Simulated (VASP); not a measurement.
Mg3Si2N: single point with PBE

Mg3Si2N:

```
Mg Si N
1.0
     2.80439    0.00000    0.00000
     0.00000    2.80439    0.00000
     0.00000    0.00000   11.14351
Mg Si N
3 2 1
Direct
  0.00000 0.00000 0.00000
  0.00000 0.00000 0.61064
  0.00000 0.00000 0.38936
  0.50000 0.50000 0.81107
  0.50000 0.50000 0.18893
  0.50000 0.50000 0.50000
```

The cell was generated, and may not be a known phase.

| Quantity | Value |
| --- | --- |
| Program | VASP 6.6.1 |
| Task | single point |
| Functional | PBE |
| Potentials or basis | VASP PAW PBE potentials, release 64 (Mg, Si, N) |
| Cutoff | 520 eV |
| k mesh | 6 × 6 × 2 |
| Occupations | gaussian, width 0.1 eV |
| Spin | collinear spin, ferromagnetic start |
| Starting moments | [0.0, 0.0, 0.0, 0.0, 0.0, 1.0] μB |

```json
{
 "Pressure": "-0.2 GPa",
 "Largest force": "0.024 eV/Å",
 "Net moment": "0.00 μB per cell",
 "Valence electrons inside the program's atomic spheres": "Mg 0.39, 0.37 (each value once); Si 1.58; N 3.61"
}
```

Forces on the atoms (eV/Å):
```
Mg   0.000  0.000  0.000
Mg   0.000  0.000 -0.019
Mg   0.000  0.000  0.019
Si   0.000  0.000  0.024
Si   0.000  0.000 -0.024
N    0.000  0.000  0.000
```

Stress tensor (GPa, compression positive):
```
-0.05  0.00  0.00
 0.00 -0.05  0.00
 0.00  0.00 -0.53
```

Levels at points of the mesh, in eV from the Fermi level:
Spin up:
| k point | band 5 | band 6 | band 7 | band 8 | band 9 | band 10 | band 11 | band 12 | band 13 | band 14 |
| --- | --- | --- | --- | --- | --- | --- | --- | --- | --- | --- |
| (0.00, 0.00, 0.00) | -6.01 | -2.39 | -0.37 | -0.31 | -0.31 | 4.76 | 4.88 | 5.38 | 5.38 | 5.57 |
| (0.50, 0.00, 0.00) | -5.39 | -5.32 | -3.42 | -2.94 | -0.51 | -0.12 | 0.29 | 0.64 | 3.24 | 5.15 |
| (0.50, 0.50, 0.00) | -3.37 | -2.69 | -2.69 | -2.43 | -2.43 | -1.60 | 0.56 | 0.85 | 1.29 | 2.39 |
| (0.00, 0.00, 0.50) | -4.48 | -3.99 | -0.31 | -0.31 | 1.33 | 2.56 | 5.36 | 5.36 | 5.58 | 5.58 |
| (0.50, 0.00, 0.50) | -5.76 | -5.01 | -3.95 | -1.63 | -1.26 | -0.91 | 0.29 | 1.47 | 3.62 | 4.33 |
| (0.50, 0.50, 0.50) | -3.08 | -2.77 | -2.77 | -2.34 | -2.34 | -1.91 | 0.90 | 1.12 | 1.22 | 2.09 |
Spin down:
```csv
k point,band 6,band 7,band 8,band 9,band 10,band 11,band 12,band 13
"(0.00, 0.00, 0.00)",-2.39,-0.37,-0.31,-0.31,4.76,4.88,5.38,5.38
"(0.50, 0.00, 0.00)",-5.32,-3.42,-2.94,-0.51,-0.12,0.29,0.64,3.24
"(0.50, 0.50, 0.00)",-2.69,-2.69,-2.43,-2.43,-1.60,0.56,0.85,1.29
"(0.00, 0.00, 0.50)",-3.99,-0.31,-0.31,1.33,2.56,5.36,5.36,5.58
"(0.50, 0.00, 0.50)",-5.01,-3.95,-1.63,-1.26,-0.91,0.29,1.47,3.62
"(0.50, 0.50, 0.50)",-2.77,-2.77,-2.34,-2.34,-1.91,0.90,1.12,1.22
```

It took 54 s on 1 thread of AMD EPYC 9R45 96-Core Processor (Zen 5), on a shared host, peak memory 0.24 GiB.

Caveat: the k points lie up to 0.37 Å⁻¹ apart.
